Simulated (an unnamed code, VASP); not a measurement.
# Mo in VASP and in the unnamed code

File INCAR:

```
SYSTEM = Mo
PREC = Accurate
ENCUT = 520
EDIFF = 1E-7
ISMEAR = 0
SIGMA = 0.15
LREAL = .FALSE.
LASPH = .TRUE.
NELM = 60
ALGO = Fast
ISIF = 2
LWAVE = .FALSE.
LCHARG = .TRUE.
GGA = PS
LELF = .TRUE.
LVHAR = .TRUE.
NBANDS = 36
```

The input KPOINTS:

```
regular mesh
0
G
  18 18 6
  0 0 0
```

File POSCAR:

```
Mo
1.0
   -1.5710000000      1.5710000000     -1.5710000000
   -1.5710000000     -1.5710000000      1.5710000000
    0.0000000000      6.1779339828      6.1779339828
Mo
4
Direct
    0.0000000000      0.0000000000      0.8900224598
    0.5000000000      0.5000000000      0.1271460657
    0.0000000000      0.0000000000      0.3814381971
    0.5000000000      0.5000000000      0.6357303284
```

Input for the unnamed code:

```yaml
crystal:
  lattice:
    - [-1.571, 1.571, -1.571]
    - [-1.571, -1.571, 1.571]
    - [0.0, 6.1779339828, 6.1779339828]
  atoms:
    - { symbol: Mo, position: [0.0, 0.0, 0.8900224598] }
    - { symbol: Mo, position: [0.5, 0.5, 0.1271460657] }
    - { symbol: Mo, position: [0.0, 0.0, 0.3814381971] }
    - { symbol: Mo, position: [0.5, 0.5, 0.6357303284] }
basis:
  ecutwfc: 420
kpoints:
  mp_grid: { grid: [18, 18, 6] }
hamiltonian:
  xc: pbesol
scf:
  occupations: { method: gaussian, width: 0.15 }
output:
  forces: true
  stress: true
  eigenvalues: true
```

Alike in both runs: task single point; functional PBEsol; k mesh 18 × 18 × 6; occupations gaussian, width 0.15 eV; no spin polarisation.

|  | VASP | unnamed code |
| --- | --- | --- |
| version | VASP 6.6.1 | unnamed code |
| potentials or method | VASP PAW PBE potentials, release 64 (Mo_sv) | scalar-relativistic, plane waves, PAW |
| plane-wave cutoff (eV) | 520 | 420 |
| valence electrons in the cell | 56 | 56 |

The unnamed code gave:

* gap on the k mesh at the Fermi level (eV): none
* pressure (GPa): 2.1
* traceless stress, the component that is largest in VASP (GPa): -2.10
* rms of the force components (eV/Å): 0.486

Question: Which values does VASP return?

Answer: gap on the k mesh at the Fermi level (eV): none; pressure (GPa): 2.6; traceless stress, the component that is largest in VASP (GPa): -2.10; rms of the force components (eV/Å): 0.492.

VASP's potentials were made for PBE, not for PBEsol. Atom by atom the forces differ by 0.006 eV/Å (rms over components). A gap of «none» marks a metal or a gap that the smearing closes. With one functional, cell and mesh, what is left measures potentials, basis and numerics.

Run times:

- unnamed code: 21 s of wall time on 2 threads of an Intel Xeon Platinum 8259CL (Skylake/Cascade Lake), started by `dft run input.yaml --threads 2 --pin off --max-ram 5120MiB --backend cpu --events-out ev --progress --plain --runs-dir out`.

Each time is that of a single run on a shared host, so it is rough. A time includes anything else that the run computed. The unnamed code was a development build.
